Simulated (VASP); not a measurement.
Here is a VASP 6.6.1 calculation.

Contents of INCAR:

```
ALGO = Normal ; EDIFF = 1E-6
ENCUT = 400 ; GGA = PE
GGA_COMPAT = False ; ISIF = 2
ISMEAR = -1 ; IVDW = 12
LASPH = True ; LCHARG = False
LREAL = False ; LWAVE = False
NBANDS = 136 ; NELM = 120
NELMDL = -8 ; PREC = Accurate
SIGMA = 0.02
```

Contents of KPOINTS:

```
k-points
0
Gamma
  1 1 1
```

The input POSCAR:

```
MoSe2
1.0
    9.9600000000      0.0000000000      0.0000000000
   -4.9800000000      8.6256130000      0.0000000000
    0.0000000000      0.0000000000     15.1500000000
Mo Se
9 18
Direct
    0.0085448837      0.0071299280      0.1720594059
   -0.0224740396      0.3342487079      0.1765016502
   -0.0031422264      0.6595589206      0.1723696370
    0.3288553918     -0.0011245578      0.1668976898
    0.3177439204      0.3138211742      0.1810759076
    0.3239852679      0.6484524636      0.1777887789
    0.6605311606     -0.0130541447      0.1792805281
    0.6625569409      0.3198729180      0.1785214521
    0.6442168207      0.6292770149      0.1840462046
    0.2086977571      0.0925963175      0.2799075908
    0.2258239097      0.1050012330      0.0530495050
    0.2215691734      0.4483391499      0.2909042904
    0.1799003996      0.4196803172      0.0600726073
    0.2302080245      0.7898337196      0.2873465347
    0.2063145865      0.7653600967      0.0702178218
    0.5172155729      0.0860576518      0.2832079208
    0.5680692715      0.1045722779      0.0456105611
    0.5404517083      0.4130720912      0.2914653465
    0.5394392949      0.4164689513      0.0598349835
    0.5501739689      0.7624965321      0.2913267327
    0.5552770447      0.7540681456      0.0756897690
    0.8847297851      0.1067286464      0.2925874587
    0.8560614026      0.1029260181      0.0650099010
    0.9037721603      0.4502752442      0.2940924092
    0.8674649620      0.4459741006      0.0672673267
    0.8968853086      0.7726059586      0.2746534653
    0.8596682013      0.7690351978      0.0704950495
```

Potentials or basis: VASP PAW PBE potentials, release 64 (Mo_sv, Se).

Run with:

```console
$ cat potpaw_PBE.64/Mo_sv/POTCAR potpaw_PBE.64/Se/POTCAR > POTCAR
$ mpirun -np 1 vasp_gam > vasp.out
```

(1) What does it give for the largest force?

(2) Estimate the dispersion energy per atom.

Answers

(1) 2.849 eV/Å.

(2) -0.339 eV.

Caveat: the k points lie up to 0.73 Å⁻¹ apart; the atoms stand as in a frame of molecular dynamics.

Time and hardware: the PBE+D3(BJ) single point behind this (27 atoms in its input) took 6.2 min of wall time on one MPI rank of Intel Xeon 6975P-C (Granite Rapids). The host was shared with other jobs, which can slow a run.
